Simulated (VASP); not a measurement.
SiBBr, 3 atoms in the cell. Symmetry: P4/mmm, No. 123, tetragonal system. The conventional cell has a = 3.142 Å, b = 3.142 Å, c = 4.988 Å, α = 90.00°, β = 90.00°, γ = 90.00°. Si (site symmetry 4/mmm) has 4 B at 2.22 Å within 2.9 Å. B (site symmetry 4/mmm) has 4 Si at 2.22 Å and 2 Br at 2.49 Å within 2.9 Å. Br (site symmetry 4/mmm) has 2 B at 2.49 Å and 4 Br at 3.14 Å and 8 Si at 3.34 Å within 3.4 Å. The cell was generated, and may not be a known phase.

| Property | Result |
| --- | --- |
| Program | VASP 6.6.1 |
| Task | single point |
| Functional | PBE |
| Potentials or basis | VASP PAW PBE potentials, release 64 (Si, B, Br) |
| Cutoff | 500 eV |
| k mesh | 6 × 6 × 4 |
| Occupations | gaussian, width 0.1 eV |
| Spin | no spin polarisation |
| Dipole correction | no |
| Further INCAR settings | ALGO = Normal; EDIFF = 1e-06; NBANDS = 14 |

Potentials or basis: VASP PAW PBE potentials, release 64 (Si, B, Br).

The run is started by

```bash
$ cat potpaw_PBE.64/Si/POTCAR potpaw_PBE.64/B/POTCAR potpaw_PBE.64/Br/POTCAR > POTCAR
$ mpirun -np 1 vasp_std > vasp.out
```

Hardware: 1 thread of Intel(R) Xeon(R) Processor (Emerald Rapids) (shared host).

Problem. How long does it take, and how much memory?

Solution. Run time: 9.5 s on 1 thread of Intel(R) Xeon(R) Processor (Emerald Rapids), with other jobs on the host, peak memory 0.16 GiB. Counts: scf iterations 13, k points 30.
